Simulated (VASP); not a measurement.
Set up this calculation in VASP 6.6.1, as the native input.

| Property | Result |
| --- | --- |
| Task | single point |
| Functional | LDA |
| Potentials or basis | VASP PAW LDA potentials, release 64 (Al, O) |
| Cutoff | 600 eV |
| k mesh | 8 × 8 × 8 |
| Occupations | gaussian, width 0.01 eV |
| Spin | no spin polarisation |
| Dipole correction | no |
| Further INCAR settings | ALGO = Normal; EDIFF = 1e-06; NBANDS = 20 |

The structure of Al2O3 lies in POSCAR:

```
Al2O3
1.0
    1.5008432500      0.8665122500      5.7667137800
   -1.5008432500      0.8665122500      5.7667137800
    0.0000000000     -1.7330245100      5.7667137800
Al O
2 3
Direct
    0.8070612813      0.8070612813      0.8070612767
    0.3067396107      0.3067396107      0.3067396090
    0.9718274118      0.9718274118      0.9718274062
    0.4178758706      0.4178758706      0.4178758682
    0.1934948103      0.1934948103      0.1934948092
```

One way to write it, as run:

INCAR

```
ALGO = Normal ; EDIFF = 1E-6
ENCUT = 600 ; GGA_COMPAT = F
ISIF = 2 ; ISMEAR = 0
LASPH = T ; LCHARG = T
LELF = T ; LREAL = F
LVHAR = T ; LWAVE = F
NBANDS = 20 ; NELM = 120
PREC = Accurate ; SIGMA = 0.01
```

KPOINTS

```
k-points
0
Gamma
  8 8 8
```

Potentials or basis: VASP PAW LDA potentials, release 64 (Al, O).

Command:

```sh
$ cat potpaw_LDA.64/Al/POTCAR potpaw_LDA.64/O/POTCAR > POTCAR
$ mpirun -np 1 vasp_std > vasp.out
```

It gave:

```json
{"Pressure": "-3.4 GPa", "Largest force": "0.020 eV/Å", "Band gap on the k mesh": "4.22 eV"}
```

Caveat: the cell stands under tension.

It took 4.2 min on 1 thread of Intel Xeon 8481C, with other jobs on the host, peak memory 0.27 GiB.
